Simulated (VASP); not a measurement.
# CO2 (Pa-3) in VASP: electric field gradients with PBE

Aim: the electric field gradients of CO2 with PBE.

Program: VASP 6.6.1. These are calculated values, not measurements. Logs are shortened: lines on timing, memory, paths and dates and some standing lists are left out, and cuts for length are marked.

### 1 The cell of the first run

The structure is cubic, space group Pa-3 (No. 205). Conventional cell: a = 5.497 Å, b = 5.497 Å, c = 5.497 Å, α = 90.00°, β = 90.00°, γ = 90.00°. Within 1.6 Å of C (site symmetry -3) lie 2 O at 1.17 Å. O (site symmetry 3) has 1 C at 1.17 Å within 1.6 Å.

### 2 Electric field gradients, PBE

Contents of INCAR:

```
PREC = Accurate
ENCUT = 1000
EDIFF = 1E-8
ISMEAR = -1
SIGMA = 0.05
LREAL = False
LASPH = True
NELM = 120
ALGO = Normal
ISIF = 2
LWAVE = False
LCHARG = False
GGA = PE
LEFG = True
NBANDS = 44
GGA_COMPAT = False
```

Contents of KPOINTS:

```
regular mesh
0
Gamma
  4 4 4
```

Contents of POSCAR:

```
CO2
1.0
    5.4970732800      0.0000000000      0.0000000000
    0.0000000000      5.4970732800      0.0000000000
    0.0000000000      0.0000000000      5.4970732800
C O
4 8
Direct
    0.0000000000      0.0000000000      0.0000000000
    0.5000000000      0.0000000000      0.5000000000
    0.5000000000      0.5000000000      0.0000000000
    0.0000000000      0.5000000000      0.5000000000
    0.1225369800      0.1225369800      0.1225369800
    0.3774630200      0.8774630200      0.6225369800
    0.6225369800      0.3774630200      0.8774630200
    0.8774630200      0.6225369800      0.3774630200
    0.8774630200      0.8774630200      0.8774630200
    0.6225369800      0.1225369800      0.3774630200
    0.3774630200      0.6225369800      0.1225369800
    0.1225369800      0.3774630200      0.6225369800
```

Potentials or basis: VASP PAW PBE potentials, release 64 (C_h, O_h).

Command:

```bash
> cat potpaw_PBE.64/C_h/POTCAR potpaw_PBE.64/O_h/POTCAR > POTCAR
> mpirun -np 1 vasp_std > vasp.out
```

OUTCAR:

```text
PREC = Accurate
   ENCUT = 1000
   EDIFF = 1E-8
   ISMEAR = -1
   LREAL = False
   LASPH = True
   NELM = 120
   ISIF = 2
   GGA = PE

 ion  position               nearest neighbor table
   1  0.000  0.000  0.000-   5 1.17   9 1.17
   2  0.500  0.000  0.500-   6 1.17  10 1.17
   3  0.500  0.500  0.000-   7 1.17  11 1.17
   4  0.000  0.500  0.500-   8 1.17  12 1.17
   5  0.123  0.123  0.123-   1 1.17
   6  0.377  0.877  0.623-   2 1.17
   7  0.623  0.377  0.877-   3 1.17
   8  0.877  0.623  0.377-   4 1.17
   9  0.877  0.877  0.877-   1 1.17
  10  0.623  0.123  0.377-   2 1.17
  11  0.377  0.623  0.123-   3 1.17
  12  0.123  0.377  0.623-   4 1.17

  LATTYP: Found a simple cubic cell.
 ALAT       =     5.4970732800

  Lattice vectors:

 A1 = (   5.4970732800,   0.0000000000,   0.0000000000)
 A2 = (   0.0000000000,   5.4970732800,   0.0000000000)
 A3 = (   0.0000000000,   0.0000000000,   5.4970732800)

Analysis of symmetry for initial positions (statically):
=====================================================================
 Subroutine PRICEL returns:
 Original cell was already a primitive cell.

 Routine SETGRP: Setting up the symmetry group for a
 simple cubic supercell.

 Subroutine GETGRP returns: Found 24 space group operations
 (whereof  6 operations were pure point group operations)
 out of a pool of 48 trial point group operations.

The static configuration has the point symmetry S_6 .
 The point group associated with its full space group is T_h .

Analysis of symmetry for dynamics (positions and initial velocities):
=====================================================================
 Subroutine PRICEL returns:
 Original cell was already a primitive cell.

 Routine SETGRP: Setting up the symmetry group for a
 simple cubic supercell.

 Subroutine GETGRP returns: Found 24 space group operations
 (whereof  6 operations were pure point group operations)
 out of a pool of 48 trial point group operations.

The dynamic configuration has the point symmetry S_6 .
 The point group associated with its full space group is T_h .

 Subroutine INISYM returns: Found 24 space group operations
 (whereof  6 operations are pure point group operations),
 and found     1 'primitive' translations

----------------------------------------------------------------------------------------

                                     Primitive cell

  volume of cell :     166.1095

  direct lattice vectors                    reciprocal lattice vectors
     5.497073280  0.000000000  0.000000000     0.181914984  0.000000000  0.000000000
     0.000000000  5.497073280  0.000000000     0.000000000  0.181914984  0.000000000
     0.000000000  0.000000000  5.497073280     0.000000000  0.000000000  0.181914984

  length of vectors
     5.497073280  5.497073280  5.497073280     0.181914984  0.181914984  0.181914984

  position of ions in fractional coordinates (direct lattice)
     0.000000000  0.000000000  0.000000000
     0.500000000  0.000000000  0.500000000
     0.500000000  0.500000000  0.000000000
     0.000000000  0.500000000  0.500000000
     0.122536980  0.122536980  0.122536980
     0.377463020  0.877463020  0.622536980
     0.622536980  0.377463020  0.877463020
     0.877463020  0.622536980  0.377463020
     0.877463020  0.877463020  0.877463020
     0.622536980  0.122536980  0.377463020
     0.377463020  0.622536980  0.122536980
     0.122536980  0.377463020  0.622536980

  ion indices of the primitive-cell ions
   primitive index   ion index
                 1           1
                 2           2
                 3           3
                 4           4
                 5           5
                 6           6
[... 82 lines left out ...]
   IMIX   =      4    mixing-type and parameters
     AMIX     =   0.40;   BMIX     =  1.00
     AMIX_MAG =   1.60;   BMIX_MAG =  1.00
  volume/ion in A,a.u.               =      13.84        93.41
  Fermi-wavevector in a.u.,A,eV,Ry     =   1.191251  2.251138 19.307743  1.419079
  Thomas-Fermi vector in A             =   2.327317
   LORBIT       =      0    0 simple, 1 ext, 2 COOP (PROOUT), +10 PAW based schemes
   GGA     = PE    functional components
   LHFCALC =     F    Hartree Fock is set to
   AEXX    =    0.0000 exact exchange contribution
   IVDW    =     0    specifies the selected vdW correction
   LEPSILON=     F    determine dielectric tensor
   LRPA    =     F    only Hartree local field effects (RPA)
 non-spin polarized calculation
  energy-cutoff  :     1000.00
  volume of cell :      166.11
 maximum number of plane-waves:     11992
 NGX is ok and might be reduce to    60

 number of electron      64.0000001 magnetization

 Free energy of the ion-electron system (eV)
  ---------------------------------------------------
  ext. energy  EPLUGINS =         0.00000000
  ---------------------------------------------------
  free energy    TOTEN  =       -93.06729844 eV

  energy without entropy =      -93.06729844  energy(sigma->0) =      -93.06729844

 E-fermi :  -1.5954     XC(G=0):  -8.1750

 val. band max:       -2.7172851127   @ k =   0.0000   0.0000   0.0000
 cond. band min:       4.1574572471   @ k =   0.0000   0.0000   0.0000
 fundamental gap:      6.8747423598
 Fermi energy:        -1.5954481944

 k-point     1 :       0.0000    0.0000    0.0000
  band No.  band energies     occupation
      1     -23.3301      2.00000
      2     -23.0653      2.00000
      3     -23.0653      2.00000
      4     -23.0653      2.00000
      5     -22.1572      2.00000
      6     -22.1572      2.00000
[... 506 lines left out ...]
     43       7.1336      0.00000
     44       7.1336      0.00000

------------------------ aborting loop because EDIFF is reached ----------------------------------------

  FORCE on cell =-STRESS in cart. coord.  units (eV):
  Direction    XX          YY          ZZ          XY          YZ          ZX
  --------------------------------------------------------------------------------------
  -------------------------------------------------------------------------------------
  Total        2.6244931      2.6244931      2.6244931      0.0000000      0.0000000      0.0000000
  in kB       25.3140388     25.3140388     25.3140388      0.0000000      0.0000000      0.0000000
  external PRESSURE =      25.3140388 kB  Pullay stress =       0.0000000 kB

 VOLUME and BASIS-vectors are now :
 -----------------------------------------------------------------------------
  energy-cutoff  :     1000.00
  volume of cell :      166.11
      direct lattice vectors                 reciprocal lattice vectors
     5.497073280  0.000000000  0.000000000     0.181914984  0.000000000  0.000000000
     0.000000000  5.497073280  0.000000000     0.000000000  0.181914984  0.000000000
     0.000000000  0.000000000  5.497073280     0.000000000  0.000000000  0.181914984

 POSITION                                       TOTAL-FORCE (eV/Angst)
 -----------------------------------------------------------------------------------
      0.00000      0.00000      0.00000        -0.000000     -0.000000      0.000000
      2.74854      0.00000      2.74854        -0.000000     -0.000000      0.000000
      2.74854      2.74854      0.00000        -0.000000     -0.000000      0.000000
      0.00000      2.74854      2.74854        -0.000000     -0.000000      0.000000
      0.67359      0.67359      0.67359         0.072457      0.072457      0.072457
      2.07494      4.82348      3.42213        -0.072457     -0.072457      0.072457
      3.42213      2.07494      4.82348         0.072457     -0.072457     -0.072457
      4.82348      3.42213      2.07494        -0.072457      0.072457     -0.072457
      4.82348      4.82348      4.82348        -0.072457     -0.072457     -0.072457
      3.42213      0.67359      2.07494         0.072457      0.072457     -0.072457
      2.07494      3.42213      0.67359        -0.072457      0.072457      0.072457
      0.67359      2.07494      3.42213         0.072457     -0.072457      0.072457
 -----------------------------------------------------------------------------------
    total drift:                                0.000000      0.000000      0.000000

  FREE ENERGIE OF THE ION-ELECTRON SYSTEM (eV)
  ---------------------------------------------------
  free  energy   TOTEN  =       -93.0672984403 eV

  energy  without entropy=      -93.0672984402  energy(sigma->0) =      -93.06729844

 Electric field gradients (V/A^2)
---------------------------------------------------------------------
 ion       V_xx      V_yy      V_zz      V_xy      V_xz      V_yz
---------------------------------------------------------------------
   1      -0.000    -0.000     0.000   -25.619   -25.619   -25.619
   2      -0.000    -0.000     0.000   -25.619    25.619    25.619
   3      -0.000    -0.000     0.000    25.619    25.619   -25.619
   4       0.000    -0.000     0.000    25.619   -25.619    25.619
   5      -0.000     0.000     0.000    33.327    33.327    33.327
   6      -0.000     0.000     0.000    33.327   -33.327   -33.327
   7      -0.000     0.000     0.000   -33.327   -33.327    33.327
   8      -0.000     0.000     0.000   -33.327    33.327   -33.327
   9      -0.000     0.000     0.000    33.327    33.327    33.327
  10      -0.000     0.000     0.000    33.327   -33.327   -33.327
  11      -0.000     0.000     0.000   -33.327   -33.327    33.327
  12      -0.000     0.000     0.000   -33.327    33.327   -33.327
---------------------------------------------------------------------

 Electric field gradients after diagonalization (V/A^2)
 (convention: |V_zz| > |V_xx| > |V_yy|)
----------------------------------------------------------------------
 ion       V_xx      V_yy      V_zz     asymmetry (V_yy - V_xx)/ V_zz
----------------------------------------------------------------------
   1      25.619    25.619   -51.238       0.000
   2      25.619    25.619   -51.238       0.000
   3      25.619    25.619   -51.238       0.000
   4      25.619    25.619   -51.238       0.000
   5     -33.327   -33.327    66.655       0.000
   6     -33.327   -33.327    66.655       0.000
   7     -33.327   -33.327    66.655       0.000
   8     -33.327   -33.327    66.655       0.000
   9     -33.327   -33.327    66.655       0.000
  10     -33.327   -33.327    66.655       0.000
  11     -33.327   -33.327    66.655       0.000
  12     -33.327   -33.327    66.655       0.000
----------------------------------------------------------------------

           NMR quadrupolar parameters

 Cq : quadrupolar parameter    Cq=e*Q*V_zz/h
 eta: asymmetry parameters     (V_yy - V_xx)/ V_zz
 Q  : nuclear electric quadrupole moment in mb (millibarn)
----------------------------------------------------------------------
 ion       Cq(MHz)       eta       Q (mb)
----------------------------------------------------------------------
   1      -0.124       0.000       1.000
   2      -0.124       0.000       1.000
   3      -0.124       0.000       1.000
   4      -0.124       0.000       1.000
   5       0.161       0.000       1.000
   6       0.161       0.000       1.000
   7       0.161       0.000       1.000
   8       0.161       0.000       1.000
   9       0.161       0.000       1.000
  10       0.161       0.000       1.000
  11       0.161       0.000       1.000
  12       0.161       0.000       1.000
----------------------------------------------------------------------
```

Run time: 3.9 min. Hardware: 1 thread of AMD EPYC 7R13 (Zen 3), shared host; peak memory 0.55 GiB.

What came out:

| Item | Value |
| --- | --- |
| Free energy | -93.0673 eV |
| Pressure | 2.5 GPa |
| Largest force | 0.125 eV/Å |
| Band gap on the k mesh | 6.87 eV |
| Largest electric field gradient by atom | C -51.2; O +66.7 V/Å² |

Forces in eV/Å, atoms in the order of the input:
```
C    0.000  0.000  0.000
C    0.000  0.000  0.000
C    0.000  0.000  0.000
C    0.000  0.000  0.000
O    0.072  0.072  0.072
O   -0.072 -0.072  0.072
O    0.072 -0.072 -0.072
O   -0.072  0.072 -0.072
O   -0.072 -0.072 -0.072
O    0.072  0.072 -0.072
O   -0.072  0.072  0.072
O    0.072 -0.072  0.072
```

Electric field gradients, principal values (V/Å²):
```
atom    least   middle  greatest (by size)
 1 C   25.619   25.619             -51.238
 2 C   25.619   25.619             -51.238
 3 C   25.619   25.619             -51.238
 4 C   25.619   25.619             -51.238
 5 O  -33.327  -33.327              66.655
 6 O  -33.327  -33.327              66.655
 7 O  -33.327  -33.327              66.655
 8 O  -33.327  -33.327              66.655
 9 O  -33.327  -33.327              66.655
10 O  -33.327  -33.327              66.655
11 O  -33.327  -33.327              66.655
12 O  -33.327  -33.327              66.655
```

Caveat: this functional lacks dispersion, which holds the molecules together, so the pressure and a relaxed volume are unreliable; without QUAD_EFG the Cq values of the log hold for a quadrupole moment of 1 mb, not for the nuclei.
